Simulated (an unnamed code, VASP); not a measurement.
Two plane-wave programs on MoSe2

```xyz
6
Lattice="3.3054 0.0000 0.0000 -1.6527 2.8626 0.0000 0.0000 0.0000 13.0878" Properties=species:S:1:pos:R:3 pbc="T T T"
Mo    0.0000    1.9084    3.2720
Mo    1.6527    0.9542    9.8159
Se    1.6527    0.9542    4.9293
Se    1.6527    0.9542    1.6146
Se    0.0000    1.9084   11.4732
Se    0.0000    1.9084    8.1585
```

Alike in both runs: task single point; functional PBE; k mesh 12 × 12 × 2; occupations fermi-dirac, width 0.02 eV; non-collinear spin, spin-orbit coupling.

|  | VASP | unnamed code |
| --- | --- | --- |
| version | VASP 6.6.1 | unnamed code |
| potentials or method | VASP PAW PBE potentials, release 64 (Mo_sv, Se) | plane waves, PAW |
| plane-wave cutoff (eV) | 500 | 420 |
| valence electrons in the cell | 52 | 92 |

The unnamed code gave:

```
pressure (GPa)                                                : 2.6
traceless stress, the component that is largest in VASP (GPa) : 1.05
rms of the force components (eV/Å)                            : 0.094
```

Q: What did VASP give for the same quantities?

A: Pressure (GPa): 2.9; traceless stress, the component that is largest in VASP (GPa): 1.10; rms of the force components (eV/Å): 0.112.

Atom by atom the forces differ by 0.018 eV/Å (rms over components). VASP's potentials hold 52 valence electrons a cell and the unnamed code's 92, so a difference there can come from the potentials and not from the codes.

Time and hardware:

|  | VASP | unnamed code |
| --- | --- | --- |
| wall time | not given | 8.5 s |
| run on | 1 core | 2 threads |
| processor | virtual AMD Turin | AMD EPYC 7R13 (Zen 3) |
| GPUs | none | 1 NVIDIA H100 GPU |
| launch command | `mpirun -np 1 vasp_ncl > vasp.out` | not recorded |

Each run was timed once on a shared host, so it is rough. A run may also have computed things that aren't shown. The unnamed code was a development build.
